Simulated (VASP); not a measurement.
# TaN (Fm-3m) in VASP: notebook

TaN is run at these levels: PBE; tasks: relaxation of cell and atoms, single point.

Everything below comes from runs of VASP 6.6.1. Logs are shortened: lines on timing, memory, paths and dates and some standing lists are left out, and cuts for length are marked.

### 1 The cell of the first run

The structure is cubic, space group Fm-3m (No. 225). The conventional cell has a = 4.358 Å, b = 4.358 Å, c = 4.358 Å, α = 90.00°, β = 90.00°, γ = 90.00°. Within 2.9 Å of Ta (site symmetry m-3m) lie 6 N at 2.18 Å. Within 2.9 Å of N (site symmetry m-3m) lie 6 Ta at 2.18 Å.

### 2 Relaxation of cell and atoms, PBE, target pressure 1 GPa, at which the enthalpy is minimised

Contents of INCAR:

```
  ALGO = Normal
  EDIFF = 1E-7
  EDIFFG = -0.05
  ENCUT = 600
  GGA = PE
  GGA_COMPAT = F
  IBRION = 2
  ISIF = 3
  ISMEAR = 1
  LASPH = T
  LCHARG = F
  LREAL = F
  LWAVE = F
  NELM = 120
  NELMIN = 4
  NSW = 100
  PREC = Accurate
  PSTRESS = 10.0
  SIGMA = 0.1
```

Contents of KPOINTS:

```
k-points
0
Gamma
  11 11 11
```

Contents of POSCAR:

```
TaN
1.0
    0.0000000000      2.1790000000      2.1790000000
    2.1790000000      0.0000000000      2.1790000000
    2.1790000000      2.1790000000      0.0000000000
Ta N
1 1
Direct
    0.5000000000      0.5000000000      0.5000000000
    0.0000000000      0.0000000000      0.0000000000
```

Potentials or basis: VASP PAW PBE potentials, release 64 (Ta_pv, N).

Started as:

```sh
> cat potpaw_PBE.64/Ta_pv/POTCAR potpaw_PBE.64/N/POTCAR > POTCAR
> mpirun -np 1 vasp_std > vasp.out
```

OUTCAR:

```text
EDIFF = 1E-7
   EDIFFG = -0.05
   ENCUT = 600
   GGA = PE
   IBRION = 2
   ISIF = 3
   ISMEAR = 1
   LASPH = T
   LREAL = F
   NELM = 120
   NELMIN = 4
   NSW = 100
   PREC = Accurate
   PSTRESS = 10.0

 ion  position               nearest neighbor table
   1  0.500  0.500  0.500-   2 2.18   2 2.18   2 2.18   2 2.18   2 2.18   2 2.18
   2  0.000  0.000  0.000-   1 2.18   1 2.18   1 2.18   1 2.18   1 2.18   1 2.18

  LATTYP: Found a face centered cubic cell.
 ALAT       =     4.3580000000

  Lattice vectors:

 A1 = (   0.0000000000,   2.1790000000,   2.1790000000)
 A2 = (   2.1790000000,   0.0000000000,   2.1790000000)
 A3 = (   2.1790000000,   2.1790000000,   0.0000000000)

Analysis of symmetry for initial positions (statically):
=====================================================================
 Subroutine PRICEL returns:
 Original cell was already a primitive cell.

 Routine SETGRP: Setting up the symmetry group for a
 face centered cubic supercell.

 Subroutine GETGRP returns: Found 48 space group operations
 (whereof 48 operations were pure point group operations)
 out of a pool of 48 trial point group operations.

The static configuration has the point symmetry O_h .

Analysis of symmetry for dynamics (positions and initial velocities):
=====================================================================
 Subroutine PRICEL returns:
 Original cell was already a primitive cell.

 Routine SETGRP: Setting up the symmetry group for a
 face centered cubic supercell.

 Subroutine GETGRP returns: Found 48 space group operations
 (whereof 48 operations were pure point group operations)
 out of a pool of 48 trial point group operations.

The dynamic configuration has the point symmetry O_h .

 Subroutine INISYM returns: Found 48 space group operations
 (whereof 48 operations are pure point group operations),
 and found     1 'primitive' translations

----------------------------------------------------------------------------------------

                                     Primitive cell

  volume of cell :      20.6920

  direct lattice vectors                    reciprocal lattice vectors
     0.000000000  2.179000000  2.179000000    -0.229463056  0.229463056  0.229463056
     2.179000000  0.000000000  2.179000000     0.229463056 -0.229463056  0.229463056
     2.179000000  2.179000000  0.000000000     0.229463056  0.229463056 -0.229463056

  length of vectors
     3.081571352  3.081571352  3.081571352     0.397441672  0.397441672  0.397441672

  position of ions in fractional coordinates (direct lattice)
     0.500000000  0.500000000  0.500000000
     0.000000000  0.000000000  0.000000000

  ion indices of the primitive-cell ions
   primitive index   ion index
                 1           1
                 2           2

----------------------------------------------------------------------------------------

 KPOINTS: k-points

Automatic generation of k-mesh.
 Grid dimensions read from file:
 generate k-points for:   11   11   11

 Generating k-lattice:

  Cartesian coordinates                     Fractional coordinates (reciprocal lattice)
    -0.020860278  0.020860278  0.020860278     0.090909091  0.000000000  0.000000000
     0.020860278 -0.020860278  0.020860278     0.000000000  0.090909091  0.000000000
     0.020860278  0.020860278 -0.020860278     0.000000000  0.000000000  0.090909091

  Length of vectors
     0.036131061  0.036131061  0.036131061

  Shift w.r.t. Gamma in fractional coordinates (k-lattice)
     0.000000000  0.000000000  0.000000000

 Subroutine IBZKPT returns following result:
 ===========================================

 Found     56 irreducible k-points:

 Following reciprocal coordinates:
            Coordinates               Weight
  0.000000  0.000000  0.000000      1.000000
  0.090909  0.000000  0.000000      8.000000
  0.181818  0.000000  0.000000      8.000000
  0.272727  0.000000  0.000000      8.000000
  0.363636  0.000000  0.000000      8.000000
  0.454545  0.000000  0.000000      8.000000
[... 16 lines left out ...]
 -0.272727  0.181818  0.000000     24.000000
 -0.181818  0.181818  0.000000     12.000000
 [... further k-points ...]
   k-points           NKPTS =     56   k-points in BZ     NKDIM =     56   number of bands    NBANDS=     12
   number of dos      NEDOS =    301   number of ions     NIONS =      2
   total plane-waves  NPLWV =  21952
   dimension x,y,z NGX =    28 NGY =   28 NGZ =   28
   dimension x,y,z NGXF=    56 NGYF=   56 NGZF=   56
   ions per type =               1   1
   NGX,Y,Z   is equivalent  to a cutoff of  15.11, 15.11, 15.11 a.u.
   NGXF,Y,Z  is equivalent  to a cutoff of  30.21, 30.21, 30.21 a.u.
 SYSTEM =  unknown system
   PREC   = accura    normal or accurate (medium, high low for compatibility)
   ISTART =      0    job   : 0-new  1-cont  2-samecut
   ICHARG =      2    charge: 1-file 2-atom 10-const
   ISPIN  =      1    spin polarized calculation?
   LNONCOLLINEAR =      F non collinear calculations
   LSORBIT =      F    spin-orbit coupling
   LASPH  =      T    aspherical Exc in radial PAW
   ENCUT  =  600.0 eV  44.10 Ry    6.64 a.u.   6.15  6.15  6.15*2*pi/ulx,y,z
   NELM   =    120;   NELMIN=  4; NELMDL= -5     # of ELM steps
   EDIFF  = 0.1E-06   stopping-criterion for ELM
   LREAL  =      F    real-space projection
   EDIFFG = -.5E-01   stopping-criterion for IOM
   NSW    =    100    number of steps for IOM
   IBRION =      2    ionic relax: 0-MD 1-quasi-New 2-CG
   NFREE  =      1    steps in history (QN), initial steepest desc. (CG)
   ISIF   =      3    stress and relaxation
   ISYM   =      2    0-nonsym 1-usesym 2-fastsym
   POTIM  = 0.5000    time-step for ionic-motion
   TEBEG  =    0.0;   TEEND  =   0.0 temperature during run
   PSTRESS=   10.0 pullay stress
   NELECT =      16.0000    total number of electrons
   NUPDOWN=      -1.0000    fix difference up-down
   EMIN   =  10.00;   EMAX   =-10.00  energy-range for DOS
   EFERMI =   0.00;   METHOD = LEGACY
   ISMEAR =     1;   SIGMA  =   0.10  broadening in eV -4-tet -1-fermi 0-gaus
   EFERMI_NEDOS =   21; number of points for ismear=-14 and -15
   IALGO  =     38    algorithm
   IMIX   =      4    mixing-type and parameters
     AMIX     =   0.40;   BMIX     =  1.00
     AMIX_MAG =   1.60;   BMIX_MAG =  1.00
  volume/ion in A,a.u.               =      10.35        69.82
  Fermi-wavevector in a.u.,A,eV,Ry     =   1.502615  2.839530 30.719922  2.257851
  Thomas-Fermi vector in A             =   2.613832
   LORBIT       =      0    0 simple, 1 ext, 2 COOP (PROOUT), +10 PAW based schemes
   GGA     = PE    functional components
   LHFCALC =     F    Hartree Fock is set to
   AEXX    =    0.0000 exact exchange contribution
   IVDW    =     0    specifies the selected vdW correction
   LEPSILON=     F    determine dielectric tensor
   LRPA    =     F    only Hartree local field effects (RPA)
 conjugate gradient relaxation of ions
 non-spin polarized calculation
 Methfessel and Paxton  Order N= 1 SIGMA  =   0.10
  energy-cutoff  :      600.00
  volume of cell :       20.69
 maximum number of plane-waves:       701
 NGX is ok and might be reduce to    28

--------------------------------------- Ionic step        1  -------------------------------------------

 number of electron      16.0000001 magnetization

 Free energy of the ion-electron system (eV)
  ---------------------------------------------------
  ext. energy  EPLUGINS =         0.00000000
  ---------------------------------------------------
  free energy    TOTEN  =       -21.78039758 eV

  energy without entropy =      -21.78221006  energy(sigma->0) =      -21.78100174

------------------------ aborting loop because EDIFF is reached ----------------------------------------

  FORCE on cell =-STRESS in cart. coord.  units (eV):
  Direction    XX          YY          ZZ          XY          YZ          ZX
  --------------------------------------------------------------------------------------
  -------------------------------------------------------------------------------------
  Total        1.9938150      1.9938150      1.9938150      0.0000000     -0.0000000      0.0000000
  in kB      154.3809672    154.3809672    154.3809672      0.0000000     -0.0000000      0.0000000
  external PRESSURE =     144.3809672 kB  Pullay stress =      10.0000000 kB
[... 61 lines left out ...]
  enthalpy is  TOTEN    =       -21.5087694164 eV   P V=        0.1473712673

--------------------------------------- Ionic step        3  -------------------------------------------

 number of electron      15.9999999 magnetization

 Free energy of the ion-electron system (eV)
  ---------------------------------------------------
  ext. energy  EPLUGINS =         0.00000000
  ---------------------------------------------------
  free energy    TOTEN  =       -21.82188845 eV

  energy without entropy =      -21.82384002  energy(sigma->0) =      -21.82253897

 E-fermi :   9.4606     XC(G=0): -13.3630

 val. band max:        9.4531151391   @ k =   0.0000   0.0000   0.0000
 cond. band min:       9.5156584990   @ k =   0.2727   0.1818   0.0909
 fundamental gap:      0.0625433599
 Fermi energy:         9.4606406583

 k-point     1 :       0.0000    0.0000    0.0000
  band No.  band energies     occupation
      1     -26.4124      2.00000
      2     -26.4124      2.00000
      3     -26.4124      2.00000
      4      -9.3576      2.00000
      5       5.6076      2.00000
      6       5.6076      2.00000
      7       5.6076      2.00000
      8       7.3239      2.00000
      9       7.3239      2.00000
     10       7.3239      2.00000
     11       9.4531      1.12699
     12       9.4531      1.12697
[... 331 lines left out ...]
 k-point    24 :      -0.1818    0.1818    0.0000
  band No.  band energies     occupation
      1     -26.8636      2.00000
      2     -26.5850      2.00000
      3     -26.4458      2.00000
      4      -7.7585      2.00000
      5       1.2132      2.00000
      6       2.6379      2.00000
      7       3.3918      2.00000
      8       8.7099      2.00000
      9       9.0860      2.00000
     10      10.7496     -0.00000
     11      11.2113     -0.00000
     12      14.9133      0.00000

 [... further k-points ...]

------------------------ aborting loop because EDIFF is reached ----------------------------------------

  FORCE on cell =-STRESS in cart. coord.  units (eV):
  Direction    XX          YY          ZZ          XY          YZ          ZX
  --------------------------------------------------------------------------------------
  -------------------------------------------------------------------------------------
  Total        0.0754656      0.0754656      0.0754656      0.0000000     -0.0000000      0.0000000
  in kB        5.6098044      5.6098044      5.6098044      0.0000000     -0.0000000      0.0000000
  external PRESSURE =      -4.3901956 kB  Pullay stress =      10.0000000 kB
[... 17 lines left out ...]
  FREE ENERGIE OF THE ION-ELECTRON SYSTEM (eV)
  ---------------------------------------------------
  free  energy   TOTEN  =       -21.8218884472 eV

  energy  without entropy=      -21.8238400182  energy(sigma->0) =      -21.82253897

  enthalpy is  TOTEN    =       -21.6873639987 eV   P V=        0.1345244485

 reached required accuracy - stopping structural energy minimisation
```

Wall time 43 s (1 thread of Intel Xeon 8481C, shared host); peak memory 0.18 GiB.

What came out:

| Property | Result |
| --- | --- |
| Free energy | -21.8219 eV |
| Relaxed volume | 10.78 Å³/atom |
| Relaxed cell | a = 3.124 Å, b = 3.124 Å, c = 3.124 Å, α = 60.00°, β = 60.00°, γ = 60.00° |
| Space group after relaxing (to 0.1 Å) | Fm-3m (No. 225) |
| Energy change on relaxing (the run minimises the enthalpy) | -20.7 meV/atom |
| Ionic steps | 3 |
| Pressure after relaxing | 0.6 GPa |

The path:
| step | energy change (eV) | largest force (eV/Å) | pressure (GPa) | volume (Å³) |
| --- | --- | --- | --- | --- |
| 1 | 0.0000 | 0.0000 | 15.44 | 20.69 |
| 2 | 0.1243 | 0.0000 | -24.19 | 23.61 |
| 3 | -0.0415 | 0.0000 | 0.56 | 21.55 |

Final structure:
```
Ta N
1.0
     0.00000    2.20882    2.20882
     2.20882    0.00000    2.20882
     2.20882    2.20882    0.00000
Ta N
1 1
Direct
  0.50000 0.50000 0.50000
  0.00000 0.00000 0.00000
```

Caveat: the cell is relaxed towards a set pressure, so the run minimises the enthalpy, not the energy; the highest band is partly filled, so the run has too few bands; spin-orbit coupling is left out, which moves the levels of the heavy elements.

### 3 Single point, PBE

This run uses another cell than the first one, of 10.74 Å³/atom.

Contents of INCAR:

```
SYSTEM = TaN
PREC = Accurate ; ENCUT = 600
EDIFF = 1E-6 ; ISMEAR = 1
SIGMA = 0.1 ; LREAL = .FALSE.
LASPH = .TRUE. ; NELM = 120
ALGO = Normal ; ISIF = 2
LWAVE = .FALSE. ; LCHARG = .TRUE.
GGA = PE ; LELF = .TRUE.
LVHAR = .TRUE. ; NBANDS = 15
GGA_COMPAT = .FALSE.
```

Contents of KPOINTS:

```
regular mesh
0
G
  11 11 11
  0 0 0
```

Contents of POSCAR:

```
TaN
1.0
    0.0000000000      2.2062802517      2.2062802517
    2.2062802517      0.0000000000      2.2062802517
    2.2062802517      2.2062802517      0.0000000000
Ta N
1 1
Direct
    0.5000000000      0.5000000000      0.5000000000
    0.0000000000      0.0000000000      0.0000000000
```

Potentials or basis: VASP PAW PBE potentials, release 64 (Ta_pv, N).

Started as:

```sh
> cat potpaw_PBE.64/Ta_pv/POTCAR potpaw_PBE.64/N/POTCAR > POTCAR
> mpirun -np 1 vasp_std > vasp.out
```

It took 26 s on 1 thread of Intel Xeon 8481C, shared host; peak memory 0.17 GiB.

The run converged. Its results:

```
Free energy            : -21.8226 eV
Pressure               : 1.7 GPa
Band gap on the k mesh : zero (bands 8 and 9 overlap by 3.73 eV)
```

Levels at points of the mesh, in eV from the Fermi level:
```
           k point  band 5  band 6  band 7  band 8  band 9  band 10  band 11  band 12
(0.00, 0.00, 0.00)   -3.86   -3.86   -3.86   -2.15   -2.15    -2.15    -0.01    -0.01
```

Caveat: spin-orbit coupling is left out, which moves the levels of the heavy elements.

The gap in the log of VASP goes by the Fermi energy; the results here count the filled bands.